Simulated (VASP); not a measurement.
Wanted: the native input for a VASP 6.6.1 run.

```
Task                   : single point
Functional             : PBE
Potentials or basis    : VASP PAW PBE potentials, release 64 (Si, Co)
Cutoff                 : 520 eV
k mesh                 : 12 × 12 × 1
Occupations            : methfessel-paxton, width 0.1 eV
Spin                   : no spin polarisation
Dipole correction      : yes
Further INCAR settings : ALGO = Normal; EDIFF = 1e-06; NBANDS = 26; NELMDL = -8
```

The structure of CoSi2 lies in POSCAR:

```
CoSi2
1.0
    3.9524619085      0.0000000000      0.0000000000
   -1.9762309542      3.4229324203      0.0000000000
    0.0000000000      0.0000000000     29.3592692230
Si Co
4 2
Direct
    0.3333333333      0.6666666667      0.6424601228
    0.6666666667      0.3333333333      0.6830955135
    1.0000000000      0.0000000000      0.7360728287
    0.3333333333      0.6666666667      0.7804404156
    1.0000000000      0.0000000000      0.6554409318
    0.6666666667      0.3333333333      0.7599396025
```

These files were run (other wordings do the same):

INCAR

```
SYSTEM = CoSi2
  PREC = Accurate
  ENCUT = 520
  EDIFF = 1E-6
  ISMEAR = 1
  SIGMA = 0.1
  LREAL = .False.
  LASPH = .True.
  NELM = 120
  ALGO = Normal
  ISIF = 2
  LWAVE = .False.
  LCHARG = .True.
  LDIPOL = .True.
  IDIPOL = 3
  DIPOL = 0.5 0.5 0.710
  GGA = PE
  LELF = .True.
  LVHAR = .True.
  LVACPOTAV = .True.
  NBANDS = 26
  GGA_COMPAT = .False.
  NELMDL = -8
```

KPOINTS

```
Automatic mesh
0
Gamma
  12 12 1
  0 0 0
```

Potentials or basis: VASP PAW PBE potentials, release 64 (Si, Co).

The run is started by

```bash
$ cat potpaw_PBE.64/Si/POTCAR potpaw_PBE.64/Co/POTCAR > POTCAR
$ mpirun -np 1 vasp_std > vasp.out
```

Results of the run:

```
Largest force          : 0.994 eV/Å
Band gap on the k mesh : zero (bands 17 and 18 overlap by 1.69 eV)
```

It took 9.4 min on 1 thread of Intel(R) Xeon(R) Processor (Emerald Rapids), on a shared host, peak memory 0.54 GiB.
